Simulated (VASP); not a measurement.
# HfO2 (Fm-3m) in VASP: a series of runs

Aim: see how the results for HfO2 move with the level of theory and the settings. Levels: PBE0, PBEsol-based global hybrid with 25 % exact exchange. Tasks: single point.

Program: VASP 6.6.1. These are calculated values, not measurements. Logs are shortened: lines on timing, memory, paths and dates and some standing lists are left out, and cuts for length are marked.

## (1) The cell of the first run

It takes space group Fm-3m (No. 225, cubic). Conventional cell: a = 5.115 Å, b = 5.115 Å, c = 5.115 Å, α = 90.00°, β = 90.00°, γ = 90.00°. Hf (site symmetry m-3m) has 8 O at 2.21 Å within 2.9 Å. Within 2.9 Å of O (site symmetry -43m) lie 4 Hf at 2.21 Å and 6 O at 2.56 Å.

## (2) Single point, PBE0

File POSCAR:

```
HfO2
1.0
    0.0000000000      2.5575000000      2.5575000000
    2.5575000000      0.0000000000      2.5575000000
    2.5575000000      2.5575000000      0.0000000000
Hf O
1 2
Direct
    0.0000000000      0.0000000000      0.0000000000
    0.7500000000      0.7500000000      0.7500000000
    0.2500000000      0.2500000000      0.2500000000
```

File INCAR.step1:

```
SYSTEM = HfO2
PREC     = Accurate       ! precision mode
ENCUT    = 520            ! plane-wave cutoff, eV
EDIFF    = 1E-5           ! SCF threshold, eV
ISMEAR   = -1             ! smearing method
SIGMA    = 0.05           ! smearing width, eV
LREAL    = .False.        ! projectors in reciprocal space
LASPH    = .True.         ! aspherical terms in the spheres
NELM     = 80             ! most SCF steps
ALGO     = Normal         ! electronic algorithm
ISIF     = 2              ! what is computed and relaxed
LWAVE    = .True.         ! write WAVECAR
LCHARG   = .False.        ! write CHGCAR
GGA      = PE             ! functional
NBANDS   = 18             ! bands
```

File INCAR.step2:

```
SYSTEM = HfO2
PREC     = Accurate       ! precision mode
ENCUT    = 520            ! plane-wave cutoff, eV
EDIFF    = 1E-6           ! SCF threshold, eV
ISMEAR   = -1             ! smearing method
SIGMA    = 0.05           ! smearing width, eV
LREAL    = .False.        ! projectors in reciprocal space
LASPH    = .True.         ! aspherical terms in the spheres
NELM     = 80             ! most SCF steps
ALGO     = Normal         ! electronic algorithm
ISIF     = 2              ! what is computed and relaxed
LWAVE    = .False.        ! write WAVECAR
LCHARG   = .False.        ! write CHGCAR
GGA      = PE             ! functional
LHFCALC  = .True.         ! exact exchange
AEXX     = 0.25           ! exact-exchange fraction
PRECFOCK = Normal       
ISTART   = 1            
NBANDS   = 18             ! bands
```

File KPOINTS:

```
regular mesh
0
Gamma
  5 5 5
  0 0 0
```

Potentials or basis: VASP PAW PBE potentials, release 64 (Hf_pv, O).

Run with:

```sh
$ cat potpaw_PBE.64/Hf_pv/POTCAR potpaw_PBE.64/O/POTCAR > POTCAR
$ cp INCAR.step1 INCAR
$ mpirun -np 1 vasp_std > vasp.out
$ cp INCAR.step2 INCAR
$ mpirun -np 1 vasp_std > vasp.out
```

OUTCAR:

```text
SYSTEM = HfO2
   PREC = Accurate
   ENCUT = 520
   EDIFF = 1E-6
   ISMEAR = -1
   LREAL = .False.
   LASPH = .True.
   NELM = 80
   ISIF = 2
   GGA = PE
   LHFCALC = .True.
   AEXX = 0.25
   PRECFOCK = Normal
   ISTART = 1

 ion  position               nearest neighbor table
   1  0.000  0.000  0.000-   2 2.21   2 2.21   2 2.21   2 2.21   3 2.21   3 2.21   3 2.21   3 2.21

   2  0.750  0.750  0.750-   1 2.21   1 2.21   1 2.21   1 2.21
   3  0.250  0.250  0.250-   1 2.21   1 2.21   1 2.21   1 2.21

  LATTYP: Found a face centered cubic cell.
 ALAT       =     5.1150000000

  Lattice vectors:

 A1 = (   0.0000000000,   2.5575000000,   2.5575000000)
 A2 = (   2.5575000000,   0.0000000000,   2.5575000000)
 A3 = (   2.5575000000,   2.5575000000,   0.0000000000)

Analysis of symmetry for initial positions (statically):
=====================================================================
 Subroutine PRICEL returns:
 Original cell was already a primitive cell.

 Routine SETGRP: Setting up the symmetry group for a
 face centered cubic supercell.

 Subroutine GETGRP returns: Found 48 space group operations
 (whereof 48 operations were pure point group operations)
 out of a pool of 48 trial point group operations.

The static configuration has the point symmetry O_h .

Analysis of symmetry for dynamics (positions and initial velocities):
=====================================================================
 Subroutine PRICEL returns:
 Original cell was already a primitive cell.

 Routine SETGRP: Setting up the symmetry group for a
 face centered cubic supercell.

 Subroutine GETGRP returns: Found 48 space group operations
 (whereof 48 operations were pure point group operations)
 out of a pool of 48 trial point group operations.

The dynamic configuration has the point symmetry O_h .

 Subroutine INISYM returns: Found 48 space group operations
 (whereof 48 operations are pure point group operations),
 and found     1 'primitive' translations

----------------------------------------------------------------------------------------

                                     Primitive cell

  volume of cell :      33.4562

  direct lattice vectors                    reciprocal lattice vectors
     0.000000000  2.557500000  2.557500000    -0.195503421  0.195503421  0.195503421
     2.557500000  0.000000000  2.557500000     0.195503421 -0.195503421  0.195503421
     2.557500000  2.557500000  0.000000000     0.195503421  0.195503421 -0.195503421

  length of vectors
     3.616851186  3.616851186  3.616851186     0.338621859  0.338621859  0.338621859

  position of ions in fractional coordinates (direct lattice)
     0.000000000  0.000000000  0.000000000
     0.750000000  0.750000000  0.750000000
     0.250000000  0.250000000  0.250000000

  ion indices of the primitive-cell ions
   primitive index   ion index
                 1           1
                 2           2
                 3           3

----------------------------------------------------------------------------------------

 KPOINTS: regular mesh

Automatic generation of k-mesh.
 Grid dimensions read from file:
 generate k-points for:    5    5    5

 Generating k-lattice:

  Cartesian coordinates                     Fractional coordinates (reciprocal lattice)
    -0.039100684  0.039100684  0.039100684     0.200000000  0.000000000  0.000000000
     0.039100684 -0.039100684  0.039100684     0.000000000  0.200000000  0.000000000
     0.039100684  0.039100684 -0.039100684     0.000000000  0.000000000  0.200000000

  Length of vectors
     0.067724372  0.067724372  0.067724372

  Shift w.r.t. Gamma in fractional coordinates (k-lattice)
     0.000000000  0.000000000  0.000000000

 Subroutine IBZKPT returns following result:
 ===========================================

 Found     10 irreducible k-points:

 Following reciprocal coordinates:
            Coordinates               Weight
  0.000000  0.000000  0.000000      1.000000
  0.200000  0.000000  0.000000      8.000000
  0.400000  0.000000  0.000000      8.000000
  0.200000  0.200000  0.000000      6.000000
  0.400000  0.200000  0.000000     24.000000
 -0.400000  0.200000  0.000000     24.000000
 -0.200000  0.200000  0.000000     12.000000
  0.400000  0.400000  0.000000      6.000000
 -0.400000  0.400000  0.000000     12.000000
 -0.400000  0.400000  0.200000     24.000000
   k-points           NKPTS =     10   k-points in BZ     NKDIM =    125   number of bands    NBANDS=     18
   number of dos      NEDOS =    301   number of ions     NIONS =      3
   total plane-waves  NPLWV =  21952
   dimension x,y,z NGX =    28 NGY =   28 NGZ =   28
   dimension x,y,z NGXF=    56 NGYF=   56 NGZF=   56
   ions per type =               1   2
   NGX,Y,Z   is equivalent  to a cutoff of  12.87, 12.87, 12.87 a.u.
   NGXF,Y,Z  is equivalent  to a cutoff of  25.74, 25.74, 25.74 a.u.
 SYSTEM =  HfO2
   PREC   = accura    normal or accurate (medium, high low for compatibility)
   ISTART =      1    job   : 0-new  1-cont  2-samecut
   ICHARG =      0    charge: 1-file 2-atom 10-const
   ISPIN  =      1    spin polarized calculation?
   LNONCOLLINEAR =      F non collinear calculations
   LSORBIT =      F    spin-orbit coupling
   LASPH  =      T    aspherical Exc in radial PAW
   ENCUT  =  520.0 eV  38.22 Ry    6.18 a.u.   6.72  6.72  6.72*2*pi/ulx,y,z
   NELM   =     80;   NELMIN=  2; NELMDL=  0     # of ELM steps
   EDIFF  = 0.1E-05   stopping-criterion for ELM
   LREAL  =      F    real-space projection
   EDIFFG = 0.1E-04   stopping-criterion for IOM
   NSW    =      0    number of steps for IOM
   IBRION =     -1    ionic relax: 0-MD 1-quasi-New 2-CG
   NFREE  =      0    steps in history (QN), initial steepest desc. (CG)
   ISIF   =      2    stress and relaxation
   ISYM   =      3    0-nonsym 1-usesym 2-fastsym
   POTIM  = 0.5000    time-step for ionic-motion
   TEBEG  =    0.0;   TEEND  =   0.0 temperature during run
   PSTRESS=    0.0 pullay stress
   NELECT =      22.0000    total number of electrons
   NUPDOWN=      -1.0000    fix difference up-down
   EMIN   =  10.00;   EMAX   =-10.00  energy-range for DOS
   EFERMI =   0.00;   METHOD = LEGACY
   ISMEAR =    -1;   SIGMA  =   0.05  broadening in eV -4-tet -1-fermi 0-gaus
   EFERMI_NEDOS =   21; number of points for ismear=-14 and -15
   IALGO  =     38    algorithm
   IMIX   =      1    mixing-type and parameters
     AMIX     =   0.40;   BMIX     =  1.00
     AMIX_MAG =   1.60;   BMIX_MAG =  1.00
  volume/ion in A,a.u.               =      11.15        75.26
  Fermi-wavevector in a.u.,A,eV,Ry     =   1.423607  2.690227 27.574337  2.026657
  Thomas-Fermi vector in A             =   2.544186
   LORBIT       =      0    0 simple, 1 ext, 2 COOP (PROOUT), +10 PAW based schemes
   GGA     = PE    functional components
   LHFCALC =     T    Hartree Fock is set to
   PRECFOCK=normal    Normal, Fast or Accurate (Low or Medium for compatibility)
   ENCUT4O =  -1.0   cutoff for four orbital integrals eV
   NKREDX  =     1    reduce k-point grid by
   NKREDY  =     1    reduce k-point grid by
   NKREDZ  =     1    reduce k-point grid by
   AEXX    =    0.2500 exact exchange contribution
   HFSCREEN=    0.0000 screening length (either q_TF or 0.3 A-1)
   HFSCREENC=   0.0000 screening length for correlation (either q_TF or 0.3 A-1)
   ENCUTFOCK=  -1.0 apply spherical cutoff to Coloumb kernel
   IVDW    =     0    specifies the selected vdW correction
   LEPSILON=     F    determine dielectric tensor
   LRPA    =     F    only Hartree local field effects (RPA)
 non-spin polarized calculation
  energy-cutoff  :      520.00
  volume of cell :       33.46
 maximum number of plane-waves:       914
  NGX = 24; NGY = 24; NGZ = 24

 number of electron      21.9999993 magnetization

 Free energy of the ion-electron system (eV)
  ---------------------------------------------------
  ext. energy  EPLUGINS =         0.00000000
  ---------------------------------------------------
  free energy    TOTEN  =       -38.35228928 eV

  energy without entropy =      -38.35228928  energy(sigma->0) =      -38.35228928

 E-fermi :   3.4985     XC(G=0):  -9.1886

 val. band max:        2.4269213650   @ k =  -0.4000   0.4000   0.0000
 cond. band min:       8.7916394884   @ k =   0.0000   0.0000   0.0000
 fundamental gap:      6.3647181234
 Fermi energy:         3.4985333768

 k-point     1 :       0.0000    0.0000    0.0000
  band No.  band energies     occupation
      1     -28.7284      2.00000
      2     -28.7284      2.00000
      3     -28.7284      2.00000
      4     -17.6770      2.00000
      5     -14.6062      2.00000
      6      -3.0070      2.00000
[... 10 lines left out ...]
     17      15.4434      0.00000
     18      18.8642      0.00000

 k-point     2 :       0.2000    0.0000    0.0000
  band No.  band energies     occupation
      1     -28.8953      2.00000
      2     -28.7475      2.00000
      3     -28.7475      2.00000
      4     -17.1769      2.00000
      5     -14.9800      2.00000
      6      -2.6273      2.00000
[... 10 lines left out ...]
     17      14.8389      0.00000
     18      18.0638      0.00000

 k-point     3 :       0.4000    0.0000    0.0000
  band No.  band energies     occupation
      1     -29.1468      2.00000
      2     -28.7784      2.00000
      3     -28.7784      2.00000
      4     -16.4858      2.00000
      5     -15.3215      2.00000
      6      -1.9878      2.00000
[... 10 lines left out ...]
     17      14.3902      0.00000
     18      17.2833      0.00000

 k-point     4 :       0.2000    0.2000    0.0000
  band No.  band energies     occupation
      1     -28.9071      2.00000
      2     -28.7754      2.00000
      3     -28.7754      2.00000
      4     -16.9837      2.00000
      5     -15.1140      2.00000
      6      -2.5645      2.00000
[... 81 lines left out ...]
      4     -15.7964      2.00000
      5     -15.7249      2.00000
      6      -3.7128      2.00000
[... 10 lines left out ...]
     17      15.8774      0.00000
     18      18.8621      0.00000

 k-point     9 :      -0.4000    0.4000    0.0000
  band No.  band energies     occupation
      1     -29.1500      2.00000
      2     -28.9409      2.00000
      3     -28.8460      2.00000
      4     -15.8460      2.00000
      5     -15.5455      2.00000
      6      -3.7239      2.00000
[... 10 lines left out ...]
     17      17.9825      0.00000
     18      18.8625      0.00000

 k-point    10 :      -0.4000    0.4000    0.2000
  band No.  band energies     occupation
      1     -29.0917      2.00000
      2     -28.9674      2.00000
      3     -28.8419      2.00000
      4     -15.7708      2.00000
      5     -15.6966      2.00000
      6      -2.9330      2.00000
[... 10 lines left out ...]
     17      16.9137      0.00000
     18      18.8936      0.00000

------------------------ aborting loop because EDIFF is reached ----------------------------------------

  FORCE on cell =-STRESS in cart. coord.  units (eV):
  Direction    XX          YY          ZZ          XY          YZ          ZX
  --------------------------------------------------------------------------------------
  -------------------------------------------------------------------------------------
  Total       -2.7741130     -2.7741130     -2.7741130     -0.0000000      0.0000000      0.0000000
  in kB     -132.8488528   -132.8488528   -132.8488528     -0.0000000      0.0000000      0.0000000
  external PRESSURE =    -132.8488528 kB  Pullay stress =       0.0000000 kB

 VOLUME and BASIS-vectors are now :
 -----------------------------------------------------------------------------
  energy-cutoff  :      520.00
  volume of cell :       33.46
      direct lattice vectors                 reciprocal lattice vectors
     0.000000000  2.557500000  2.557500000    -0.195503421  0.195503421  0.195503421
     2.557500000  0.000000000  2.557500000     0.195503421 -0.195503421  0.195503421
     2.557500000  2.557500000  0.000000000     0.195503421  0.195503421 -0.195503421

 POSITION                                       TOTAL-FORCE (eV/Angst)
 -----------------------------------------------------------------------------------
      0.00000      0.00000      0.00000        -0.000000      0.000000     -0.000000
      3.83625      3.83625      3.83625        -0.000000     -0.000000     -0.000000
      1.27875      1.27875      1.27875         0.000000      0.000000      0.000000
 -----------------------------------------------------------------------------------
    total drift:                                0.000000     -0.000000     -0.000000

  FREE ENERGIE OF THE ION-ELECTRON SYSTEM (eV)
  ---------------------------------------------------
  free  energy   TOTEN  =       -38.3522892820 eV

  energy  without entropy=      -38.3522892819  energy(sigma->0) =      -38.35228928
```

It took 11 min on 1 thread of Intel Xeon 6975P-C (Granite Rapids), shared host; peak memory 0.18 GiB.

Results:

| Property | Result |
| --- | --- |
| Free energy | -38.3523 eV |
| Pressure | -13.3 GPa |
| Band gap on the k mesh | 6.36 eV (least direct gap 6.67 eV) |

Caveat: the k points lie up to 0.43 Å⁻¹ apart; the PAW data sets were made with another functional, which shifts forces and pressure a little; spin-orbit coupling is left out, which moves the levels of the heavy elements; an odd mesh through Γ misses points on the zone boundary, where band edges can lie.

## (3) Single point, PBEsol-based global hybrid with 25 % exact exchange

POSCAR is that of step 2.

File INCAR.step1:

```
SYSTEM = HfO2
PREC = Accurate ; ENCUT = 520
EDIFF = 1E-5 ; ISMEAR = -1
SIGMA = 0.05 ; LREAL = .False.
LASPH = .True. ; NELM = 60
ALGO = Normal ; ISIF = 2
LWAVE = .True. ; LCHARG = .False.
GGA = PE ; NBANDS = 18
```

File INCAR.step2:

```
SYSTEM = HfO2
PREC = Accurate ; ENCUT = 520
EDIFF = 1E-7 ; ISMEAR = -1
SIGMA = 0.05 ; LREAL = .False.
LASPH = .True. ; NELM = 60
ALGO = Normal ; ISIF = 2
LWAVE = .False. ; LCHARG = .False.
GGA = PS ; LHFCALC = .True.
AEXX = 0.25 ; PRECFOCK = Normal
ISTART = 1 ; NBANDS = 18
```

KPOINTS is that of step 2.

Potentials or basis: VASP PAW PBE potentials, release 64 (Hf_pv, O).

Run with:

```sh
$ cat potpaw_PBE.64/Hf_pv/POTCAR potpaw_PBE.64/O/POTCAR > POTCAR
$ cp INCAR.step1 INCAR
$ mpirun -np 1 vasp_std > vasp.out
$ cp INCAR.step2 INCAR
$ mpirun -np 1 vasp_std > vasp.out
```

Run time: 19 min. Hardware: 1 thread of Intel Xeon 6975P-C (Granite Rapids), shared host; peak memory 0.18 GiB.

The run converged. Its results:

```yaml
Free_energy: -39.3254 eV
Pressure: -18.7 GPa
Band_gap_on_the_k_mesh: 6.27 eV (least direct gap 6.57 eV)
```

Levels at points of the mesh, in eV from the valence-band top:
| k point | band 8 | band 9 | band 10 | band 11 | band 12 | band 13 | band 14 | band 15 |
| --- | --- | --- | --- | --- | --- | --- | --- | --- |
| (0.00, 0.00, 0.00) | -5.48 | -0.46 | -0.46 | -0.46 | 6.27 | 6.27 | 7.98 | 13.00 |

Caveat: the k points lie up to 0.43 Å⁻¹ apart; the PAW data sets were made with another functional, which shifts forces and pressure a little; spin-orbit coupling is left out, which moves the levels of the heavy elements; an odd mesh through Γ misses points on the zone boundary, where band edges can lie.
